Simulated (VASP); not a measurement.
A run of VASP 6.6.1 is set up as follows.

The input INCAR:

```
PREC     = Accurate       # precision mode
ENCUT    = 520            # plane-wave cutoff, eV
EDIFF    = 1E-8           # SCF threshold, eV
ISMEAR   = 0              # smearing method
SIGMA    = 0.01           # smearing width, eV
LREAL    = False          # projectors in reciprocal space
LASPH    = True           # aspherical terms in the spheres
NELM     = 150            # most SCF steps
ALGO     = Normal         # electronic algorithm
ISIF     = 2              # what is computed and relaxed
LWAVE    = False          # write WAVECAR
LCHARG   = False          # write CHGCAR
LMAXMIX  = 4              # l up to which the mixer works
LDAU     = True           # DFT+U
LDAUTYPE = 2            
LDAUL    = 2 -1           # shell
LDAUU    = 3 0            # U, eV
LDAUJ    = 0 0          
LDAUPRINT= 1            
LEPSILON = True           # dielectric tensor by DFPT
```

The input KPOINTS:

```
Automatic mesh
0
Gamma
  10 10 10
```

Contents of POSCAR:

```
WS2
1.0
    1.5790000000      0.9116360751      6.1633333333
   -1.5790000000      0.9116360751      6.1633333333
    0.0000000000     -1.8232721501      6.1633333333
W S
1 2
Direct
    0.0000000000      0.0000000000      0.0000000000
    0.5810000000      0.5810000000      0.5810000000
    0.7503000000      0.7503000000      0.7503000000
```

Potentials or basis: VASP PAW LDA potentials, release 64 (W_sv, S).

Run with:

```sh
$ cat potpaw_LDA.64/W_sv/POTCAR potpaw_LDA.64/S/POTCAR > POTCAR
$ mpirun -np 1 vasp_std > vasp.out
```

Problem. Estimate the electronic dielectric tensor (diagonal).

Solution. 14.66, 14.66, 6.42.

Problem. Predict the Born charges (mean of the diagonal).

Solution. W -0.43; S +0.20, +0.23 e.

Problem. What does it give for the band gap on the k mesh?

Solution. 1.00 eV (least direct gap 2.20 eV).

Electronic dielectric tensor:
```
14.66  0.00  0.00
 0.00 14.66  0.00
 0.00  0.00  6.42
```

Caveat: spin-orbit coupling is left out, which moves the levels of the heavy elements. A k mesh can miss the band edges.

Cost: the VASP run behind this (3 atoms in its input) took 39 min (wall time) on one MPI rank of Intel Xeon 6975P-C (Granite Rapids). The host was shared with other jobs, which can slow a run.
